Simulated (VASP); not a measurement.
# Li3H2 (P6_3/mmc) in VASP: single point with PBE

Aim: the single point of Li3H2 with PBE.

Everything below comes from runs of VASP 6.6.1. Logs are shortened: lines on timing, memory, paths and dates and some standing lists are left out, and cuts for length are marked.

## (1) The cell of the first run

It takes space group P6_3/mmc (No. 194, hexagonal). The conventional cell has a = 5.001 Å, b = 5.001 Å, c = 5.187 Å, α = 90.00°, β = 90.00°, γ = 120.00°. Within 2.6 Å of Li (site symmetry 2/m) lie 2 H at 1.94 Å and 6 Li at 2.50 to 2.59 Å. Within 3.4 Å of H (site symmetry -6m2) lie 5 H at 2.59 to 2.89 Å and 12 Li at 2.82 Å. H (site symmetry -6m2) has 6 Li at 1.94 Å within 2.6 Å.

The cell was generated, and may not be a known phase.

## (2) Single point, PBE

INCAR

```
PREC = Accurate
ENCUT = 750
EDIFF = 1E-6
ISMEAR = 0
SIGMA = 0.2
LREAL = False
LASPH = True
NELM = 120
ALGO = Normal
ISIF = 2
LWAVE = False
LCHARG = False
GGA = PE
NBANDS = 22
GGA_COMPAT = False
```

KPOINTS

```
regular mesh
0
Gamma
  4 4 3
```

POSCAR

```
Li3H2
1.0
    5.0011975051     -0.0000000034      0.0000000000
   -2.5005987496      4.3311640905      0.0000000000
    0.0000000000      0.0000000000      5.1870083851
Li H
6 4
Direct
    0.5000000000      0.0000000000      0.0000000000
    0.0000000000      0.5000000000      0.0000000000
    0.5000000000      0.5000000000      0.0000000000
    0.5000000000      0.0000000000      0.5000000000
    0.0000000000      0.5000000000      0.5000000000
    0.5000000000      0.5000000000      0.5000000000
    0.0000000000      0.0000000000      0.2500000000
    0.0000000000      0.0000000000      0.7500000000
    0.3333333333      0.6666666667      0.2500000000
    0.6666666667      0.3333333333      0.7500000000
```

Potentials or basis: VASP PAW PBE potentials, release 64 (Li_sv, H).

The run is started by

```
$ cat potpaw_PBE.64/Li_sv/POTCAR potpaw_PBE.64/H/POTCAR > POTCAR
$ mpirun -np 1 vasp_std > vasp.out
```

OUTCAR:

```text
PREC = Accurate
   ENCUT = 750
   EDIFF = 1E-6
   ISMEAR = 0
   LREAL = False
   LASPH = True
   NELM = 120
   ISIF = 2
   GGA = PE

 ion  position               nearest neighbor table
   1  0.500  0.000  0.000-   3 2.50   3 2.50   2 2.50   2 2.50   4 2.59   4 2.59
   2  0.000  0.500  0.000-   3 2.50   3 2.50   1 2.50   1 2.50   5 2.59   5 2.59
   3  0.500  0.500  0.000-   2 2.50   2 2.50   1 2.50   1 2.50   6 2.59   6 2.59
   4  0.500  0.000  0.500-   6 2.50   6 2.50   5 2.50   5 2.50   1 2.59   1 2.59
   5  0.000  0.500  0.500-   6 2.50   6 2.50   4 2.50   4 2.50   2 2.59   2 2.59
   6  0.500  0.500  0.500-   5 2.50   5 2.50   4 2.50   4 2.50   3 2.59   3 2.59
   7  0.000  0.000  0.250-
   8  0.000  0.000  0.750-
   9  0.333  0.667  0.250-
  10  0.667  0.333  0.750-

  LATTYP: Found a hexagonal cell.
 ALAT       =     5.0011975051
 C/A-ratio  =     1.0371532778

  Lattice vectors:

 A1 = (   5.0011975051,  -0.0000000034,   0.0000000000)
 A2 = (  -2.5005987496,   4.3311640905,   0.0000000000)
 A3 = (   0.0000000000,   0.0000000000,   5.1870083851)

Analysis of symmetry for initial positions (statically):
=====================================================================
 Subroutine PRICEL returns:
 Original cell was already a primitive cell.

 Routine SETGRP: Setting up the symmetry group for a
 hexagonal supercell.

 Subroutine GETGRP returns: Found 24 space group operations
 (whereof 12 operations were pure point group operations)
 out of a pool of 24 trial point group operations.

The static configuration has the point symmetry D_3d.
 The point group associated with its full space group is D_6h.

Analysis of symmetry for dynamics (positions and initial velocities):
=====================================================================
 Subroutine PRICEL returns:
 Original cell was already a primitive cell.

 Routine SETGRP: Setting up the symmetry group for a
 hexagonal supercell.

 Subroutine GETGRP returns: Found 24 space group operations
 (whereof 12 operations were pure point group operations)
 out of a pool of 24 trial point group operations.

The dynamic configuration has the point symmetry D_3d.
 The point group associated with its full space group is D_6h.

 Subroutine INISYM returns: Found 24 space group operations
 (whereof 12 operations are pure point group operations),
 and found     1 'primitive' translations

----------------------------------------------------------------------------------------

                                     Primitive cell

  volume of cell :     112.3558

  direct lattice vectors                    reciprocal lattice vectors
     5.001197505 -0.000000003  0.000000000     0.199952111  0.115442405  0.000000000
    -2.500598750  4.331164090  0.000000000     0.000000000  0.230884811  0.000000000
     0.000000000  0.000000000  5.187008385     0.000000000  0.000000000  0.192789355

  length of vectors
     5.001197505  5.001197505  5.187008385     0.230884811  0.230884811  0.192789355

  position of ions in fractional coordinates (direct lattice)
     0.500000000  0.000000000  0.000000000
     1.000000000  0.500000000  0.000000000
     0.500000000  0.500000000  0.000000000
     0.500000000  0.000000000  0.500000000
     1.000000000  0.500000000  0.500000000
     0.500000000  0.500000000  0.500000000
     0.000000000  0.000000000  0.250000000
     0.000000000  0.000000000  0.750000000
     0.333333333  0.666666667  0.250000000
     0.666666667  0.333333333  0.750000000

  ion indices of the primitive-cell ions
   primitive index   ion index
                 1           1
                 2           2
                 3           3
                 4           4
                 5           5
                 6           6
                 7           7
                 8           8
                 9           9
                10          10

----------------------------------------------------------------------------------------

 KPOINTS: regular mesh

Automatic generation of k-mesh.
 Grid dimensions read from file:
 generate k-points for:    4    4    3

 Generating k-lattice:

  Cartesian coordinates                     Fractional coordinates (reciprocal lattice)
     0.049988028  0.028860601  0.000000000     0.250000000 -0.000000000  0.000000000
     0.000000000  0.057721203  0.000000000     0.000000000  0.250000000  0.000000000
     0.000000000  0.000000000  0.064263118     0.000000000  0.000000000  0.333333333

  Length of vectors
     0.057721203  0.057721203  0.064263118

  Shift w.r.t. Gamma in fractional coordinates (k-lattice)
     0.000000000  0.000000000  0.000000000

 Subroutine IBZKPT returns following result:
 ===========================================

 Found      8 irreducible k-points:

 Following reciprocal coordinates:
            Coordinates               Weight
  0.000000  0.000000  0.000000      1.000000
  0.250000  0.000000  0.000000      6.000000
  0.500000  0.000000  0.000000      3.000000
  0.250000  0.250000  0.000000      6.000000
  0.000000  0.000000  0.333333      2.000000
  0.250000  0.000000  0.333333     12.000000
  0.500000  0.000000  0.333333      6.000000
  0.250000  0.250000  0.333333     12.000000
   k-points           NKPTS =      8   k-points in BZ     NKDIM =      8   number of bands    NBANDS=     22
   number of dos      NEDOS =    301   number of ions     NIONS =     10
   total plane-waves  NPLWV = 110592
   dimension x,y,z NGX =    48 NGY =   48 NGZ =   48
   dimension x,y,z NGXF=    96 NGYF=   96 NGZF=   96
   ions per type =               6   4
   NGX,Y,Z   is equivalent  to a cutoff of  15.96, 15.96, 15.38 a.u.
   NGXF,Y,Z  is equivalent  to a cutoff of  31.91, 31.91, 30.77 a.u.
 SYSTEM =  unknown system
   PREC   = accura    normal or accurate (medium, high low for compatibility)
   ISTART =      0    job   : 0-new  1-cont  2-samecut
   ICHARG =      2    charge: 1-file 2-atom 10-const
   ISPIN  =      1    spin polarized calculation?
   LNONCOLLINEAR =      F non collinear calculations
   LSORBIT =      F    spin-orbit coupling
   LASPH  =      T    aspherical Exc in radial PAW
   ENCUT  =  750.0 eV  55.12 Ry    7.42 a.u.  11.17 11.17 11.58*2*pi/ulx,y,z
   NELM   =    120;   NELMIN=  2; NELMDL= -5     # of ELM steps
   EDIFF  = 0.1E-05   stopping-criterion for ELM
   LREAL  =      F    real-space projection
   EDIFFG = 0.1E-04   stopping-criterion for IOM
   NSW    =      0    number of steps for IOM
   IBRION =     -1    ionic relax: 0-MD 1-quasi-New 2-CG
   NFREE  =      0    steps in history (QN), initial steepest desc. (CG)
   ISIF   =      2    stress and relaxation
   ISYM   =      2    0-nonsym 1-usesym 2-fastsym
   POTIM  = 0.5000    time-step for ionic-motion
   TEBEG  =    0.0;   TEEND  =   0.0 temperature during run
   PSTRESS=    0.0 pullay stress
   NELECT =      22.0000    total number of electrons
   NUPDOWN=      -1.0000    fix difference up-down
   EMIN   =  10.00;   EMAX   =-10.00  energy-range for DOS
   EFERMI =   0.00;   METHOD = LEGACY
   ISMEAR =     0;   SIGMA  =   0.20  broadening in eV -4-tet -1-fermi 0-gaus
   EFERMI_NEDOS =   21; number of points for ismear=-14 and -15
   IALGO  =     38    algorithm
   IMIX   =      4    mixing-type and parameters
     AMIX     =   0.40;   BMIX     =  1.00
     AMIX_MAG =   1.60;   BMIX_MAG =  1.00
  volume/ion in A,a.u.               =      11.24        75.82
  Fermi-wavevector in a.u.,A,eV,Ry     =   0.950642  1.796454 12.295871  0.903721
  Thomas-Fermi vector in A             =   2.079038
   LORBIT       =      0    0 simple, 1 ext, 2 COOP (PROOUT), +10 PAW based schemes
   GGA     = PE    functional components
   LHFCALC =     F    Hartree Fock is set to
   AEXX    =    0.0000 exact exchange contribution
   IVDW    =     0    specifies the selected vdW correction
   LEPSILON=     F    determine dielectric tensor
   LRPA    =     F    only Hartree local field effects (RPA)
 non-spin polarized calculation
 Gauss-broadening in eV      SIGMA  =   0.20
  energy-cutoff  :      750.00
  volume of cell :      112.36
 maximum number of plane-waves:      5267
 NGX is ok and might be reduce to    48

 number of electron      21.9999998 magnetization

 Free energy of the ion-electron system (eV)
  ---------------------------------------------------
  ext. energy  EPLUGINS =         0.00000000
  ---------------------------------------------------
  free energy    TOTEN  =       -23.79830658 eV

  energy without entropy =      -23.74166298  energy(sigma->0) =      -23.76998478

 E-fermi :   1.3516     XC(G=0):  -7.7920

 val. band max:        1.2316023093   @ k =   0.2500   0.2500   0.0000
 cond. band min:       1.4274519823   @ k =   0.2500   0.0000   0.3333
 fundamental gap:      0.1958496730
 Fermi energy:         1.3516404541

 k-point     1 :       0.0000    0.0000    0.0000
  band No.  band energies     occupation
      1     -45.6163      2.00000
      2     -45.5776      2.00000
      3     -45.5389      2.00000
      4     -45.5389      2.00000
      5     -45.5061      2.00000
      6     -45.5061      2.00000
[... 14 lines left out ...]
     21       7.2713      0.00000
     22       7.2713      0.00000

 k-point     2 :       0.2500    0.0000    0.0000
  band No.  band energies     occupation
      1     -45.6065      2.00000
      2     -45.5685      2.00000
      3     -45.5488      2.00000
      4     -45.5390      2.00000
      5     -45.5153      2.00000
      6     -45.5062      2.00000
[... 14 lines left out ...]
     21       7.5760      0.00000
     22       7.6195      0.00000

 k-point     3 :       0.5000    0.0000    0.0000
  band No.  band energies     occupation
      1     -45.5905      2.00000
      2     -45.5648      2.00000
      3     -45.5538      2.00000
      4     -45.5390      2.00000
      5     -45.5300      2.00000
      6     -45.5062      2.00000
[... 14 lines left out ...]
     21       7.9728      0.00000
     22       9.4825      0.00000

 k-point     4 :       0.2500    0.2500    0.0000
  band No.  band energies     occupation
      1     -45.5906      2.00000
      2     -45.5648      2.00000
      3     -45.5538      2.00000
      4     -45.5390      2.00000
      5     -45.5300      2.00000
      6     -45.5062      2.00000
[... 14 lines left out ...]
     21       8.3924      0.00000
     22       9.5906      0.00000

 k-point     5 :       0.0000    0.0000    0.3333
  band No.  band energies     occupation
      1     -45.6067      2.00000
      2     -45.5873      2.00000
      3     -45.5308      2.00000
      4     -45.5308      2.00000
      5     -45.5144      2.00000
      6     -45.5144      2.00000
[... 14 lines left out ...]
     21       6.0871      0.00000
     22       8.0324      0.00000

 k-point     6 :       0.2500    0.0000    0.3333
  band No.  band energies     occupation
      1     -45.5970      2.00000
      2     -45.5780      2.00000
      3     -45.5405      2.00000
      4     -45.5308      2.00000
      5     -45.5237      2.00000
      6     -45.5144      2.00000
[... 14 lines left out ...]
     21       7.4924      0.00000
     22       8.5287      0.00000

 k-point     7 :       0.5000    0.0000    0.3333
  band No.  band energies     occupation
      1     -45.5814      2.00000
      2     -45.5630      2.00000
      3     -45.5561      2.00000
      4     -45.5388      2.00000
      5     -45.5308      2.00000
      6     -45.5144      2.00000
[... 14 lines left out ...]
     21       9.0599      0.00000
     22       9.1146      0.00000

 k-point     8 :       0.2500    0.2500    0.3333
  band No.  band energies     occupation
      1     -45.5814      2.00000
      2     -45.5630      2.00000
      3     -45.5561      2.00000
      4     -45.5387      2.00000
      5     -45.5308      2.00000
      6     -45.5144      2.00000
[... 14 lines left out ...]
     21       8.8443      0.00000
     22       9.5500      0.00000

------------------------ aborting loop because EDIFF is reached ----------------------------------------

  FORCE on cell =-STRESS in cart. coord.  units (eV):
  Direction    XX          YY          ZZ          XY          YZ          ZX
  --------------------------------------------------------------------------------------
  -------------------------------------------------------------------------------------
  Total        0.1603898      0.1603898      0.4066737      0.0000000     -0.0000000      0.0000000
  in kB        2.2871346      2.2871346      5.7991069      0.0000000     -0.0000000      0.0000000
  external PRESSURE =       3.4577920 kB  Pullay stress =       0.0000000 kB

 VOLUME and BASIS-vectors are now :
 -----------------------------------------------------------------------------
  energy-cutoff  :      750.00
  volume of cell :      112.36
      direct lattice vectors                 reciprocal lattice vectors
     5.001197505 -0.000000003  0.000000000     0.199952111  0.115442405  0.000000000
    -2.500598750  4.331164090  0.000000000     0.000000000  0.230884811  0.000000000
     0.000000000  0.000000000  5.187008385     0.000000000  0.000000000  0.192789355

 POSITION                                       TOTAL-FORCE (eV/Angst)
 -----------------------------------------------------------------------------------
      2.50060     -0.00000      0.00000         0.000000      0.000000      0.000000
     -1.25030      2.16558      0.00000         0.000000      0.000000      0.000000
      1.25030      2.16558      0.00000         0.000000      0.000000      0.000000
      2.50060     -0.00000      2.59350         0.000000      0.000000      0.000000
     -1.25030      2.16558      2.59350         0.000000      0.000000      0.000000
      1.25030      2.16558      2.59350         0.000000      0.000000      0.000000
      0.00000      0.00000      1.29675        -0.000000     -0.000000      0.000000
      0.00000      0.00000      3.89026         0.000000      0.000000      0.000000
      0.00000      2.88744      1.29675        -0.000000      0.000000     -0.000000
      2.50060      1.44372      3.89026         0.000000     -0.000000     -0.000000
 -----------------------------------------------------------------------------------
    total drift:                               -0.000000      0.000000      0.000000

  FREE ENERGIE OF THE ION-ELECTRON SYSTEM (eV)
  ---------------------------------------------------
  free  energy   TOTEN  =       -23.7983065755 eV

  energy  without entropy=      -23.7416629781  energy(sigma->0) =      -23.76998478
```

It took 29 s on 1 thread of Intel Xeon (Emerald Rapids), shared host; peak memory 0.32 GiB.

What came out:

```yaml
Free_energy: -23.7983 eV
Pressure: 0.3 GPa
Band_gap_on_the_k_mesh: zero (bands 11 and 12 overlap by 1.98 eV)
```

Caveat: the k points lie up to 0.40 Å⁻¹ apart, too coarse for converged energies and pressures of a metal.

The gap in the log of VASP goes by the Fermi energy; the results here count the filled bands.